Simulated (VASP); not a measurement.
Crystal: Al.

```xyz
2
Lattice="2.8600 0.0000 0.0000 -1.4300 2.4768 0.0000 0.0000 0.0000 4.6704" Properties=species:S:1:pos:R:3 pbc="T T T"
Al    0.0000    1.6512    1.1676
Al    1.4300    0.8256    3.5028
```

This isn't the form of Al at room conditions, which is fcc.

```yaml
Program: VASP 6.6.1
Task: relaxation of cell and atoms
Functional: r2SCAN
Potentials_or_basis: VASP PAW PBE potentials, release 64 (Al)
Cutoff: 550 eV
k_mesh: 9 × 9 × 5
Occupations: methfessel-paxton, width 0.1 eV
Spin: no spin polarisation
```

At the start: pressure -2.8 GPa; volume 16.54 Å³/atom.

Q: How do energy, volume and symmetry change on relaxing?

A: Over 13 steps the energy falls by 16.0 meV/atom and the volume is 16.09 Å³/atom (-2.7 %); space group P6_3/mmc (No. 194, to 0.1 Å) before and after.

Step by step:
| step | energy change (eV) | largest force (eV/Å) | pressure (GPa) | volume (Å³) |
| --- | --- | --- | --- | --- |
| 1 | 0.0000 | 0.0000 | -2.81 | 33.08 |
| 2 | -0.0207 | 0.0000 | 0.86 | 31.71 |
| 3 | -0.0208 | 0.0000 | 0.98 | 31.67 |
| 4 | -0.0307 | 0.0000 | 0.78 | 31.76 |
| 5 | -0.0307 | 0.0000 | 0.79 | 31.77 |
| 6 | -0.0308 | 0.0000 | 0.83 | 31.77 |
| 7 | -0.0309 | 0.0000 | 0.94 | 31.79 |
| 8 | -0.0316 | 0.0000 | -0.35 | 32.25 |
| 9 | -0.0318 | 0.0000 | 0.04 | 32.11 |
| 10 | -0.0318 | 0.0000 | 0.01 | 32.12 |
| 11 | -0.0319 | 0.0000 | 0.00 | 32.15 |
| 12 | -0.0320 | 0.0000 | -0.05 | 32.20 |
| 13 | -0.0320 | 0.0000 | -0.03 | 32.18 |

Final structure:
```cif
data_structure
_symmetry_space_group_name_H-M 'P 1'
_symmetry_Int_Tables_number 1
_cell_length_a 2.7827
_cell_length_b 2.7827
_cell_length_c 4.7993
_cell_angle_alpha 90.000
_cell_angle_beta 90.000
_cell_angle_gamma 120.000
_cell_volume 32.18
loop_
_atom_site_label
_atom_site_type_symbol
_atom_site_fract_x
_atom_site_fract_y
_atom_site_fract_z
_atom_site_occupancy
Al1 Al 0.33333 0.66667 0.25000 1
Al2 Al 0.66667 0.33333 0.75000 1
```

Caveat: the PAW data sets were made with another functional, which shifts forces and pressure a little.

The r2SCAN cell relaxation behind this (2 atoms in its input) needed 4.7 min (wall time) on one MPI rank of Intel Xeon 8481C. Launch command: `mpirun -np 1 vasp_std > vasp.out`. The host was shared, so the time is rough.
